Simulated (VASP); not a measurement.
# AcAs (P6_3/mmc) in VASP: further runs, part 3 of 3

VASP 6.6.1. Earlier steps stand in the parts before.

**7. Relaxation of shape and atoms at fixed volume, PBEsol (32.26 Å³/atom)**

This run uses another cell than the first one, of 32.26 Å³/atom.

INCAR reads:

```
SYSTEM = AcAs
PREC     = Accurate       ! precision mode
ENCUT    = 600            ! plane-wave cutoff, eV
EDIFF    = 1E-6           ! SCF threshold, eV
ISMEAR   = 0              ! smearing method
SIGMA    = 0.05           ! smearing width, eV
LREAL    = .FALSE.        ! projectors in reciprocal space
LASPH    = .TRUE.         ! aspherical terms in the spheres
NELM     = 100            ! most SCF steps
ALGO     = Normal         ! electronic algorithm
ISIF     = 4              ! what is computed and relaxed
LWAVE    = .FALSE.        ! write WAVECAR
LCHARG   = .FALSE.        ! write CHGCAR
GGA      = PS             ! functional
IBRION   = 2              ! ionic algorithm
NSW      = 60             ! ionic steps
EDIFFG   = -0.01          ! ionic threshold
```

KPOINTS reads:

```
Automatic mesh
0
G
  8 8 4
  0 0 0
```

POSCAR reads:

```
AcAs
1.0
    4.4000849749      0.0000000000      0.0000000000
   -2.2000424875      3.8105853671      0.0000000000
    0.0000000000      0.0000000000      7.6960183172
Ac As
2 2
Direct
    0.3333333333      0.6666666667      0.2500000000
    0.6666666667      0.3333333333      0.7500000000
    0.0000000000      0.0000000000      0.0000000000
    0.0000000000      0.0000000000      0.5000000000
```

Potentials or basis: VASP PAW PBE potentials, release 64 (Ac, As).

Launch:

```sh
> cat potpaw_PBE.64/Ac/POTCAR potpaw_PBE.64/As/POTCAR > POTCAR
> mpirun -np 1 vasp_std > vasp.out
```

OUTCAR:

```text
SYSTEM = AcAs
   PREC = Accurate
   ENCUT = 600
   EDIFF = 1E-6
   ISMEAR = 0
   LREAL = .FALSE.
   LASPH = .TRUE.
   NELM = 100
   ISIF = 4
   GGA = PS
   IBRION = 2
   NSW = 60
   EDIFFG = -0.01

 ion  position               nearest neighbor table
   1  0.333  0.667  0.250-   3 3.19   4 3.19   3 3.19   4 3.19   3 3.19   4 3.19
   2  0.667  0.333  0.750-   3 3.19   4 3.19   3 3.19   4 3.19   3 3.19   4 3.19
   3  0.000  0.000  0.000-   1 3.19   2 3.19   2 3.19   1 3.19   2 3.19   1 3.19
   4  0.000  0.000  0.500-   1 3.19   2 3.19   2 3.19   1 3.19   2 3.19   1 3.19

  LATTYP: Found a hexagonal cell.
 ALAT       =     4.4000849749
 C/A-ratio  =     1.7490612934

  Lattice vectors:

 A1 = (   4.4000849749,   0.0000000000,   0.0000000000)
 A2 = (  -2.2000424875,   3.8105853671,   0.0000000000)
 A3 = (   0.0000000000,   0.0000000000,   7.6960183172)

Analysis of symmetry for initial positions (statically):
=====================================================================
 Subroutine PRICEL returns:
 Original cell was already a primitive cell.

 Routine SETGRP: Setting up the symmetry group for a
 hexagonal supercell.

 Subroutine GETGRP returns: Found 24 space group operations
 (whereof 12 operations were pure point group operations)
 out of a pool of 24 trial point group operations.

The static configuration has the point symmetry D_3d.
 The point group associated with its full space group is D_6h.

Analysis of symmetry for dynamics (positions and initial velocities):
=====================================================================
 Subroutine PRICEL returns:
 Original cell was already a primitive cell.

 Routine SETGRP: Setting up the symmetry group for a
 hexagonal supercell.

 Subroutine GETGRP returns: Found 24 space group operations
 (whereof 12 operations were pure point group operations)
 out of a pool of 24 trial point group operations.

The dynamic configuration has the point symmetry D_3d.
 The point group associated with its full space group is D_6h.

 Subroutine INISYM returns: Found 24 space group operations
 (whereof 12 operations are pure point group operations),
 and found     1 'primitive' translations

----------------------------------------------------------------------------------------

                                     Primitive cell

  volume of cell :     129.0384

  direct lattice vectors                    reciprocal lattice vectors
     4.400084975  0.000000000  0.000000000     0.227268338  0.131213436  0.000000000
    -2.200042488  3.810585367  0.000000000     0.000000000  0.262426872  0.000000000
     0.000000000  0.000000000  7.696018317     0.000000000  0.000000000  0.129937321

  length of vectors
     4.400084975  4.400084975  7.696018317     0.262426872  0.262426872  0.129937321

[... 116 lines left out ...]
 non-spin polarized calculation
 Gauss-broadening in eV      SIGMA  =   0.05
  energy-cutoff  :      600.00
  volume of cell :      129.04
 maximum number of plane-waves:      4328
 NGX is ok and might be reduce to    36
   NGX = 17   NGY = 17   NGZ = 31

--------------------------------------- Ionic step        1  -------------------------------------------

 number of electron      32.0000001 magnetization

 Free energy of the ion-electron system (eV)
  ---------------------------------------------------
  ext. energy  EPLUGINS =         0.00000000
  ---------------------------------------------------
  free energy    TOTEN  =       -24.65432326 eV

  energy without entropy =      -24.65328476  energy(sigma->0) =      -24.65380401

------------------------ aborting loop because EDIFF is reached ----------------------------------------

  FORCE on cell =-STRESS in cart. coord.  units (eV):
  Direction    XX          YY          ZZ          XY          YZ          ZX
  --------------------------------------------------------------------------------------
  -------------------------------------------------------------------------------------
  Total       -0.8673661     -0.8673661     -1.0189950      0.0000000      0.0000000      0.0000000
  in kB      -10.7694662    -10.7694662    -12.6521345      0.0000000      0.0000000      0.0000000
  external PRESSURE =     -11.3970223 kB  Pullay stress =       0.0000000 kB

 VOLUME and BASIS-vectors are now :
 -----------------------------------------------------------------------------
  energy-cutoff  :      600.00
  volume of cell :      129.04
      direct lattice vectors                 reciprocal lattice vectors
     4.400084975  0.000000000  0.000000000     0.227268338  0.131213436  0.000000000
    -2.200042488  3.810585367  0.000000000     0.000000000  0.262426872  0.000000000
     0.000000000  0.000000000  7.696018317     0.000000000  0.000000000  0.129937321

 POSITION                                       TOTAL-FORCE (eV/Angst)
 -----------------------------------------------------------------------------------
     -0.00000      2.54039      1.92400        -0.000000     -0.000000      0.000000
      2.20004      1.27020      5.77201        -0.000000      0.000000      0.000000
      0.00000      0.00000      0.00000         0.000000      0.000000      0.000000
      0.00000      0.00000      3.84801        -0.000000      0.000000      0.000000
 -----------------------------------------------------------------------------------
    total drift:                               -0.000000      0.000000     -0.000000

  FREE ENERGIE OF THE ION-ELECTRON SYSTEM (eV)
  ---------------------------------------------------
  free  energy   TOTEN  =       -24.6543232565 eV

  energy  without entropy=      -24.6532847609  energy(sigma->0) =      -24.65380401

--------------------------------------- Ionic step        2  -------------------------------------------

 number of electron      32.0000001 magnetization

 Free energy of the ion-electron system (eV)
  ---------------------------------------------------
  ext. energy  EPLUGINS =         0.00000000
  ---------------------------------------------------
  free energy    TOTEN  =       -24.65443248 eV

  energy without entropy =      -24.65340830  energy(sigma->0) =      -24.65392039

 E-fermi :   5.3413     XC(G=0):  -9.6951

 val. band max:        5.3039531079   @ k =   0.2500   0.0000   0.0000
 cond. band min:       5.4243439867   @ k =   0.1250   0.0000   0.0000
 fundamental gap:      0.1203908788
 Fermi energy:         5.3413144957

 k-point     1 :       0.0000    0.0000    0.0000
  band No.  band energies     occupation
      1     -29.5822      2.00000
      2     -29.5663      2.00000
      3      -9.8958      2.00000
      4      -9.2034      2.00000
      5      -9.2034      2.00000
      6      -9.1878      2.00000
[... 541 lines left out ...]
     19       8.8815      0.00000
     20       8.8961      0.00000

 [... further k-points ...]

------------------------ aborting loop because EDIFF is reached ----------------------------------------

  FORCE on cell =-STRESS in cart. coord.  units (eV):
  Direction    XX          YY          ZZ          XY          YZ          ZX
  --------------------------------------------------------------------------------------
  -------------------------------------------------------------------------------------
  Total       -0.9048281     -0.9048281     -0.9301082      0.0000000      0.0000000      0.0000000
  in kB      -11.2346055    -11.2346055    -11.5484896      0.0000000      0.0000000      0.0000000
  external PRESSURE =     -11.3392335 kB  Pullay stress =       0.0000000 kB

 VOLUME and BASIS-vectors are now :
 -----------------------------------------------------------------------------
  energy-cutoff  :      600.00
  volume of cell :      129.04
      direct lattice vectors                 reciprocal lattice vectors
     4.402768824  0.000000000  0.000000000     0.227129799  0.131133451  0.000000000
    -2.201384412  3.812909648 -0.000000000    -0.000000000  0.262266902 -0.000000000
    -0.000000000  0.000000000  7.686638468    -0.000000000 -0.000000000  0.130095881

 POSITION                                       TOTAL-FORCE (eV/Angst)
 -----------------------------------------------------------------------------------
     -0.00000      2.54194      1.92166         0.000000     -0.000000     -0.000000
      2.20138      1.27097      5.76498        -0.000000      0.000000      0.000000
      0.00000      0.00000      0.00000        -0.000000     -0.000000      0.000000
      4.40277      0.00000      3.84332        -0.000000     -0.000000      0.000000
 -----------------------------------------------------------------------------------
    total drift:                               -0.000000      0.000000     -0.000000

  FREE ENERGIE OF THE ION-ELECTRON SYSTEM (eV)
  ---------------------------------------------------
  free  energy   TOTEN  =       -24.6544324811 eV

  energy  without entropy=      -24.6534082984  energy(sigma->0) =      -24.65392039

 reached required accuracy - stopping structural energy minimisation
```

Run time: 58 s. Hardware: 1 thread of Intel Xeon 6975P-C (Granite Rapids), shared host; peak memory 0.35 GiB.

What came out:

```yaml
Free_energy: -24.6544 eV
Energy_gained_by_relaxing: 0.0 meV/atom
Ionic_steps: 2
Pressure_after_relaxing: -1.1 GPa
Band_gap_on_the_k_mesh: zero (bands 16 and 17 overlap by 0.35 eV)
```

Step by step:
| step | energy change (eV) | largest force (eV/Å) | pressure (GPa) | volume (Å³) |
| --- | --- | --- | --- | --- |
| 1 | 0.0000 | 0.0000 | -1.14 | 129.04 |
| 2 | -0.0001 | 0.0000 | -1.13 | 129.04 |

Final structure:
```
Ac As
1.0
     4.40277    0.00000    0.00000
    -2.20138    3.81291    0.00000
     0.00000    0.00000    7.68664
Ac As
2 2
Direct
  0.33333 0.66667 0.25000
  0.66667 0.33333 0.75000
  0.00000 0.00000 0.00000
  0.00000 0.00000 0.50000
```

Caveat: the PAW data sets were made with another functional, which shifts forces and pressure a little; spin-orbit coupling is left out, which moves the levels of the heavy elements.

**8. Overview**

```csv
task,cell,k mesh,cutoff (eV),gap on the mesh (eV),pressure (GPa)
single point,"a = 4.371, b = 4.371, c = 7.645 Å, angles 90.0, 90.0, 120.0°, 4 atoms",8 × 8 × 4,520,none,0.1
single point,"a = 4.894, b = 4.894, c = 6.821 Å, angles 90.0, 90.0, 120.0°, 4 atoms",4 × 4 × 4,520,0.25,-6.2
single point,"a = 4.370, b = 4.370, c = 7.644 Å, angles 90.0, 90.0, 120.0°, 4 atoms",8 × 8 × 4,520,none,0.1
relaxation of shape and atoms at fixed volume,"relaxed from a = 4.377, b = 4.377, c = 7.620 Å, angles 90.0, 90.0, 120.0°, 4 atoms",8 × 8 × 4,600,none,0.1
single point,"a = 4.403, b = 4.403, c = 7.685 Å, angles 90.0, 90.0, 120.0°, 4 atoms",8 × 8 × 4,520,none,-1.1
relaxation of shape and atoms at fixed volume,"relaxed from a = 4.400, b = 4.400, c = 7.696 Å, angles 90.0, 90.0, 120.0°, 4 atoms",8 × 8 × 4,600,none,-1.1
```

Alike in all rows: level PBEsol; potentials or basis VASP PAW PBE potentials, release 64 (Ac, As); no spin polarisation; smearing gaussian 0.05 eV.

Caveats: the PAW data sets were made with another functional, which shifts forces and pressure a little; spin-orbit coupling is left out, which moves the levels of the heavy elements; the stress differs along the axes, from -8 to -2 GPa (at least some runs).

Total energies depend on the potentials used, so only differences within one code and one set of settings carry meaning.

The gap in the log of VASP goes by the Fermi energy; the results here count the filled bands.